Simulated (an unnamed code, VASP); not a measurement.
CaPd4: VASP beside the unnamed code

```xyz
5
Lattice="4.4081 0.0000 0.0000 0.0000 4.4081 0.0000 0.0000 0.0000 4.4081" Properties=species:S:1:pos:R:3 pbc="T T T"
Ca    2.2040    2.2040    2.2040
Pd    0.0000    2.2040    2.2040
Pd    2.2040    0.0000    2.2040
Pd    2.2040    2.2040    0.0000
Pd    0.0000    0.0000    0.0000
```

Alike in both runs: task relaxation of cell and atoms; functional PBE; k mesh 4 × 4 × 4; occupations gaussian, width 0.1 eV; no spin polarisation.

|  | VASP | unnamed code |
| --- | --- | --- |
| version | VASP 6.6.1 | unnamed code |
| potentials or method | VASP PAW PBE potentials, release 64 (Ca_sv, Pd), cutoff 600 eV | scalar-relativistic, plane waves, PAW |
| valence electrons in the cell | 50 | 82 |

VASP gave:

```
gap on the k mesh at the Fermi level, each at its own relaxed structure (eV) : none
relaxed volume (Å³/atom)                                                     : 22.77
relaxed cell length with the largest relative difference (Å)                 : 4.846
```

Problem. What did the unnamed code give for the same quantities?

Solution. gap on the k mesh at the Fermi level, each at its own relaxed structure (eV): none; relaxed volume (Å³/atom): 22.47; relaxed cell length with the largest relative difference (Å): 4.825.

A gap of «none» marks a metal or a gap that the smearing closes. VASP's potentials hold 50 valence electrons a cell and the unnamed code's 82, so a difference there can come from the potentials and not from the codes.

Noted on VASP's run: the volume moved by over 15 %.

Time and hardware:

|  | VASP | unnamed code |
| --- | --- | --- |
| wall time | not given | 7.6 s |
| run on | 1 core | 1 thread |
| processor | Intel Xeon 8259CL | AMD EPYC 9R45 (Zen 5) |
| launch command | `mpirun -np 1 vasp_std > vasp.out` | `dft run input.yaml --threads 1 --pin off --max-ram 2048MiB --backend cpu --events-out ev --progress --plain --runs-dir out` |

Each time is that of a single run on a shared host, so it is rough. The unnamed code's time covers its whole relaxation, of 7 steps. The unnamed code was a development build. These times show the scale of the cost.
